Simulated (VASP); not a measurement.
# As3O (P6_3/mcm) in VASP: further runs

As3O is run at these levels: PBE; tasks: relaxation of cell and atoms, single point.

Program: VASP 6.6.1. These are calculated values, not measurements. Logs are shortened: lines on timing, memory, paths and dates and some standing lists are left out, and cuts for length are marked.

### 1 The cell of the first run

Symmetry: P6_3/mcm, No. 193, hexagonal system. The conventional cell has a = 5.286 Å, b = 5.286 Å, c = 5.192 Å, α = 90.00°, β = 90.00°, γ = 120.00°. As (site symmetry m2m) has 2 O at 2.36 Å and 6 As at 2.89 to 2.92 Å within 3.1 Å. Within 3.1 Å of O (site symmetry -3m) lie 6 As at 2.36 Å and 2 O at 2.60 Å.

The cell was generated, and may not be a known phase.

### 2 Relaxation of cell and atoms, PBE

Contents of INCAR:

```
ALGO     = Normal         # electronic algorithm
EDIFF    = 1E-7           # SCF threshold, eV
EDIFFG   = -0.04          # ionic threshold
ENCUT    = 600            # plane-wave cutoff, eV
GGA      = PE             # functional
IBRION   = 2              # ionic algorithm
ISIF     = 3              # what is computed and relaxed
ISMEAR   = 0              # smearing method
LASPH    = True           # aspherical terms in the spheres
LCHARG   = False          # write CHGCAR
LREAL    = False          # projectors in reciprocal space
LWAVE    = False          # write WAVECAR
NELM     = 60             # most SCF steps
NSW      = 90             # ionic steps
PREC     = Accurate       # precision mode
SIGMA    = 0.1            # smearing width, eV
```

Contents of KPOINTS:

```
k-points
0
Gamma
  6 6 4
```

Contents of POSCAR:

```
As3O
1.0
    5.2857274984      0.0000000000      0.0000000000
   -2.6428637492      4.5775742911      0.0000000000
    0.0000000000      0.0000000000      5.1918918235
As O
6 2
Direct
    0.3727931008      0.0000000000      0.2500000000
    0.3727931008      0.3727931008      0.7500000000
    0.0000000000      0.3727931008      0.2500000000
    0.6272068992      0.0000000000      0.7500000000
    0.6272068992      0.6272068992      0.2500000000
    0.0000000000      0.6272068992      0.7500000000
    0.0000000000      0.0000000000      0.0000000000
    0.0000000000      0.0000000000      0.5000000000
```

Potentials or basis: VASP PAW PBE potentials, release 64 (As, O).

Started as:

```bash
cat potpaw_PBE.64/As/POTCAR potpaw_PBE.64/O/POTCAR > POTCAR
mpirun -np 1 vasp_std > vasp.out
```

OUTCAR:

```text
EDIFF = 1E-7
   EDIFFG = -0.04
   ENCUT = 600
   GGA = PE
   IBRION = 2
   ISIF = 3
   ISMEAR = 0
   LASPH = True
   LREAL = False
   NELM = 60
   NSW = 90
   PREC = Accurate

 ion  position               nearest neighbor table
   1  0.373  0.000  0.250-   7 2.36   8 2.36   3 2.89   5 2.89   5 2.89   3 2.89
   2  0.373  0.373  0.750-   7 2.36   8 2.36   6 2.89   6 2.89   4 2.89   4 2.89
   3  0.000  0.373  0.250-   7 2.36   8 2.36   5 2.89   5 2.89   1 2.89   1 2.89
   4  0.627  0.000  0.750-   7 2.36   8 2.36   2 2.89   6 2.89   2 2.89   6 2.89
   5  0.627  0.627  0.250-   7 2.36   8 2.36   3 2.89   3 2.89   1 2.89   1 2.89
   6  0.000  0.627  0.750-   7 2.36   8 2.36   2 2.89   2 2.89   4 2.89   4 2.89
   7  0.000  0.000  0.000-   1 2.36   4 2.36   3 2.36   2 2.36   5 2.36   6 2.36
   8  0.000  0.000  0.500-   1 2.36   4 2.36   3 2.36   2 2.36   5 2.36   6 2.36

  LATTYP: Found a hexagonal cell.
 ALAT       =     5.2857274984
 C/A-ratio  =     0.9822473491

  Lattice vectors:

 A1 = (   5.2857274984,   0.0000000000,   0.0000000000)
 A2 = (  -2.6428637492,   4.5775742911,   0.0000000000)
 A3 = (   0.0000000000,   0.0000000000,   5.1918918235)

Analysis of symmetry for initial positions (statically):
=====================================================================
 Subroutine PRICEL returns:
 Original cell was already a primitive cell.

 Routine SETGRP: Setting up the symmetry group for a
 hexagonal supercell.

 Subroutine GETGRP returns: Found 24 space group operations
 (whereof 12 operations were pure point group operations)
 out of a pool of 24 trial point group operations.

The static configuration has the point symmetry D_3d.
 The point group associated with its full space group is D_6h.

Analysis of symmetry for dynamics (positions and initial velocities):
=====================================================================
 Subroutine PRICEL returns:
 Original cell was already a primitive cell.

 Routine SETGRP: Setting up the symmetry group for a
 hexagonal supercell.

 Subroutine GETGRP returns: Found 24 space group operations
 (whereof 12 operations were pure point group operations)
 out of a pool of 24 trial point group operations.

The dynamic configuration has the point symmetry D_3d.
 The point group associated with its full space group is D_6h.

 Subroutine INISYM returns: Found 24 space group operations
 (whereof 12 operations are pure point group operations),
 and found     1 'primitive' translations

----------------------------------------------------------------------------------------

                                     Primitive cell

  volume of cell :     125.6220

  direct lattice vectors                    reciprocal lattice vectors
     5.285727498  0.000000000  0.000000000     0.189188716  0.109228156  0.000000000
    -2.642863749  4.577574291  0.000000000     0.000000000  0.218456313  0.000000000
     0.000000000  0.000000000  5.191891823     0.000000000  0.000000000  0.192608019

  length of vectors
     5.285727498  5.285727498  5.191891823     0.218456313  0.218456313  0.192608019

  position of ions in fractional coordinates (direct lattice)
     0.372793101  0.000000000  0.250000000
     0.372793101  0.372793101  0.750000000
     0.000000000  0.372793101  0.250000000
     0.627206899  0.000000000  0.750000000
     0.627206899  0.627206899  0.250000000
     0.000000000  0.627206899  0.750000000
     0.000000000  0.000000000  0.000000000
     0.000000000  0.000000000  0.500000000

  ion indices of the primitive-cell ions
   primitive index   ion index
                 1           1
                 2           2
                 3           3
                 4           4
                 5           5
                 6           6
                 7           7
                 8           8

----------------------------------------------------------------------------------------

 KPOINTS: k-points

Automatic generation of k-mesh.
 Grid dimensions read from file:
 generate k-points for:    6    6    4

 Generating k-lattice:

  Cartesian coordinates                     Fractional coordinates (reciprocal lattice)
     0.031531453  0.018204693  0.000000000     0.166666667  0.000000000  0.000000000
     0.000000000  0.036409385  0.000000000     0.000000000  0.166666667  0.000000000
     0.000000000  0.000000000  0.048152005     0.000000000  0.000000000  0.250000000

  Length of vectors
     0.036409385  0.036409385  0.048152005

  Shift w.r.t. Gamma in fractional coordinates (k-lattice)
     0.000000000  0.000000000  0.000000000

 Subroutine IBZKPT returns following result:
 ===========================================

 Found     21 irreducible k-points:

 Following reciprocal coordinates:
            Coordinates               Weight
  0.000000  0.000000  0.000000      1.000000
  0.166667  0.000000  0.000000      6.000000
  0.333333  0.000000  0.000000      6.000000
  0.500000  0.000000  0.000000      3.000000
  0.166667  0.166667  0.000000      6.000000
  0.333333  0.166667  0.000000     12.000000
[... 13 lines left out ...]
  0.333333  0.166667  0.500000     12.000000
  0.333333  0.333333  0.500000      2.000000
   k-points           NKPTS =     21   k-points in BZ     NKDIM =     21   number of bands    NBANDS=     26
   number of dos      NEDOS =    301   number of ions     NIONS =      8
   total plane-waves  NPLWV =  74088
   dimension x,y,z NGX =    42 NGY =   42 NGZ =   42
   dimension x,y,z NGXF=    84 NGYF=   84 NGZF=   84
   ions per type =               6   2
   NGX,Y,Z   is equivalent  to a cutoff of  13.21, 13.21, 13.45 a.u.
   NGXF,Y,Z  is equivalent  to a cutoff of  26.42, 26.42, 26.90 a.u.
 SYSTEM =  unknown system
   PREC   = accura    normal or accurate (medium, high low for compatibility)
   ISTART =      0    job   : 0-new  1-cont  2-samecut
   ICHARG =      2    charge: 1-file 2-atom 10-const
   ISPIN  =      1    spin polarized calculation?
   LNONCOLLINEAR =      F non collinear calculations
   LSORBIT =      F    spin-orbit coupling
   LASPH  =      T    aspherical Exc in radial PAW
   ENCUT  =  600.0 eV  44.10 Ry    6.64 a.u.  10.56 10.56 10.37*2*pi/ulx,y,z
   NELM   =     60;   NELMIN=  2; NELMDL= -5     # of ELM steps
   EDIFF  = 0.1E-06   stopping-criterion for ELM
   LREAL  =      F    real-space projection
   EDIFFG = -.4E-01   stopping-criterion for IOM
   NSW    =     90    number of steps for IOM
   IBRION =      2    ionic relax: 0-MD 1-quasi-New 2-CG
   NFREE  =      1    steps in history (QN), initial steepest desc. (CG)
   ISIF   =      3    stress and relaxation
   ISYM   =      2    0-nonsym 1-usesym 2-fastsym
   POTIM  = 0.5000    time-step for ionic-motion
   TEBEG  =    0.0;   TEEND  =   0.0 temperature during run
   PSTRESS=    0.0 pullay stress
   NELECT =      42.0000    total number of electrons
   NUPDOWN=      -1.0000    fix difference up-down
   EMIN   =  10.00;   EMAX   =-10.00  energy-range for DOS
   EFERMI =   0.00;   METHOD = LEGACY
   ISMEAR =     0;   SIGMA  =   0.10  broadening in eV -4-tet -1-fermi 0-gaus
   EFERMI_NEDOS =   21; number of points for ismear=-14 and -15
   IALGO  =     38    algorithm
   IMIX   =      4    mixing-type and parameters
     AMIX     =   0.40;   BMIX     =  1.00
     AMIX_MAG =   1.60;   BMIX_MAG =  1.00
  volume/ion in A,a.u.               =      15.70       105.97
  Fermi-wavevector in a.u.,A,eV,Ry     =   1.136238  2.147179 17.565623  1.291037
  Thomas-Fermi vector in A             =   2.272943
   LORBIT       =      0    0 simple, 1 ext, 2 COOP (PROOUT), +10 PAW based schemes
   GGA     = PE    functional components
   LHFCALC =     F    Hartree Fock is set to
   AEXX    =    0.0000 exact exchange contribution
   IVDW    =     0    specifies the selected vdW correction
   LEPSILON=     F    determine dielectric tensor
   LRPA    =     F    only Hartree local field effects (RPA)
 conjugate gradient relaxation of ions
 non-spin polarized calculation
 Gauss-broadening in eV      SIGMA  =   0.10
  energy-cutoff  :      600.00
  volume of cell :      125.62
 maximum number of plane-waves:      4218
   NGX = 21   NGY = 21   NGZ = 21

--------------------------------------- Ionic step        1  -------------------------------------------

 number of electron      41.9999996 magnetization

 Free energy of the ion-electron system (eV)
  ---------------------------------------------------
  ext. energy  EPLUGINS =         0.00000000
  ---------------------------------------------------
  free energy    TOTEN  =       -36.13304817 eV

  energy without entropy =      -36.12445736  energy(sigma->0) =      -36.12875277

------------------------ aborting loop because EDIFF is reached ----------------------------------------

  FORCE on cell =-STRESS in cart. coord.  units (eV):
  Direction    XX          YY          ZZ          XY          YZ          ZX
  --------------------------------------------------------------------------------------
  -------------------------------------------------------------------------------------
  Total        0.3814236      0.3814236      1.3610765      0.0000000     -0.0000000     -0.0000000
  in kB        4.8646578      4.8646578     17.3591049      0.0000000     -0.0000000     -0.0000000
  external PRESSURE =       9.0294735 kB  Pullay stress =       0.0000000 kB

 VOLUME and BASIS-vectors are now :
 -----------------------------------------------------------------------------
  energy-cutoff  :      600.00
  volume of cell :      125.62
      direct lattice vectors                 reciprocal lattice vectors
     5.285727498  0.000000000  0.000000000     0.189188716  0.109228156  0.000000000
    -2.642863749  4.577574291  0.000000000     0.000000000  0.218456313  0.000000000
     0.000000000  0.000000000  5.191891823     0.000000000  0.000000000  0.192608019
[... 85 lines left out ...]
 POSITION                                       TOTAL-FORCE (eV/Angst)
 -----------------------------------------------------------------------------------
      1.96879     -0.00000      1.30989        -0.074198      0.000000      0.000000
      0.98440      1.70503      3.92967        -0.037099     -0.064257      0.000000
     -0.98440      1.70503      1.30989         0.037099     -0.064257      0.000000
      3.33053     -0.00000      3.92967         0.074198      0.000000     -0.000000
      1.66527      2.88432      1.30989         0.037099      0.064257     -0.000000
      3.63406      2.88432      3.92967        -0.037099      0.064257     -0.000000
      0.00000      0.00000      0.00000         0.000000      0.000000      0.000000
      0.00000     -0.00000      2.61978         0.000000      0.000000      0.000000
 -----------------------------------------------------------------------------------
    total drift:                                0.000000      0.000000      0.000000

  FREE ENERGIE OF THE ION-ELECTRON SYSTEM (eV)
  ---------------------------------------------------
  free  energy   TOTEN  =       -36.1427137079 eV

  energy  without entropy=      -36.1339542226  energy(sigma->0) =      -36.13833397

--------------------------------------- Ionic step        4  -------------------------------------------

 number of electron      42.0000003 magnetization

 Free energy of the ion-electron system (eV)
  ---------------------------------------------------
  ext. energy  EPLUGINS =         0.00000000
  ---------------------------------------------------
  free energy    TOTEN  =       -36.14471008 eV

  energy without entropy =      -36.13565654  energy(sigma->0) =      -36.14018331

 E-fermi :   6.1925     XC(G=0): -10.9722

 val. band max:        6.1174908397   @ k =   0.1667   0.1667   0.2500
 cond. band min:       6.2202471319   @ k =   0.1667   0.0000   0.5000
 fundamental gap:      0.1027562923
 Fermi energy:         6.1924757431

 k-point     1 :       0.0000    0.0000    0.0000
  band No.  band energies     occupation
      1     -12.9140      2.00000
      2     -11.5249      2.00000
      3      -7.1243      2.00000
      4      -5.2965      2.00000
      5      -3.5631      2.00000
      6      -3.5631      2.00000
[... 18 lines left out ...]
     25      10.0094      0.00000
     26      10.0094      0.00000
[... 600 lines left out ...]
 POSITION                                       TOTAL-FORCE (eV/Angst)
 -----------------------------------------------------------------------------------
      1.95969     -0.00000      1.31155        -0.013192     -0.000000      0.000000
      0.97985      1.69714      3.93464        -0.006596     -0.011424      0.000000
     -0.97985      1.69714      1.31155         0.006596     -0.011424      0.000000
      3.32854     -0.00000      3.93464         0.013192      0.000000     -0.000000
      1.66427      2.88260      1.31155         0.006596      0.011424     -0.000000
     -1.66427      2.88260      3.93464        -0.006596      0.011424     -0.000000
      0.00000      0.00000      0.00000         0.000000     -0.000000      0.000000
      0.00000     -0.00000      2.62309         0.000000     -0.000000      0.000000
 -----------------------------------------------------------------------------------
    total drift:                               -0.000000     -0.000000     -0.000000

  FREE ENERGIE OF THE ION-ELECTRON SYSTEM (eV)
  ---------------------------------------------------
  free  energy   TOTEN  =       -36.1447100767 eV

  energy  without entropy=      -36.1356565402  energy(sigma->0) =      -36.14018331

 reached required accuracy - stopping structural energy minimisation
```

It took 6.8 min on 1 thread of Intel Xeon 8259CL, shared host; peak memory 0.27 GiB.

What came out:

```
Free energy                           : -36.1447 eV
Relaxed volume                        : 15.88 Å³/atom
Relaxed cell                          : a = 5.288 Å, b = 5.288 Å, c = 5.246 Å, α = 90.00°, β = 90.00°, γ = 120.00°
Space group after relaxing (to 0.1 Å) : P6_3/mcm (No. 193)
Energy gained by relaxing             : 1.5 meV/atom
Ionic steps                           : 4
Pressure after relaxing               : 0.0 GPa
Largest force after relaxing          : 0.013 eV/Å
Band gap on the k mesh                : zero (bands 21 and 22 overlap by 1.71 eV)
```

Forces in eV/Å, atoms in the order of the input:
```
As  -0.013  0.000  0.000
As  -0.007 -0.011  0.000
As   0.007 -0.011  0.000
As   0.013  0.000  0.000
As   0.007  0.011  0.000
As  -0.007  0.011  0.000
O    0.000  0.000  0.000
O    0.000  0.000  0.000
```

Stress tensor (GPa, compression positive):
```
 0.06  0.00  0.00
 0.00  0.06  0.00
 0.00  0.00 -0.09
```

The path:
| step | energy change (eV) | largest force (eV/Å) | pressure (GPa) | volume (Å³) |
| --- | --- | --- | --- | --- |
| 1 | 0.0000 | 0.1249 | 0.90 | 125.62 |
| 2 | -0.0096 | 0.0793 | -0.26 | 127.24 |
| 3 | -0.0097 | 0.0742 | -0.39 | 127.43 |
| 4 | -0.0117 | 0.0132 | 0.01 | 127.06 |

Final structure:
```yaml
crystal:
  lattice:
    - [5.28823, 0.00000, 0.00000]
    - [-2.64412, 4.57975, 0.00000]
    - [0.00000, 0.00000, 5.24618]
  atoms:
    - { symbol: As, position: [0.37058, 0.00000, 0.25000] }
    - { symbol: As, position: [0.37058, 0.37058, 0.75000] }
    - { symbol: As, position: [0.00000, 0.37058, 0.25000] }
    - { symbol: As, position: [0.62942, 0.00000, 0.75000] }
    - { symbol: As, position: [0.62942, 0.62942, 0.25000] }
    - { symbol: As, position: [0.00000, 0.62942, 0.75000] }
    - { symbol: O, position: [0.00000, 0.00000, 0.00000] }
    - { symbol: O, position: [0.00000, 0.00000, 0.50000] }
```

[end of part 1 of 2]

The gap in the log of VASP goes by the Fermi energy; the results here count the filled bands.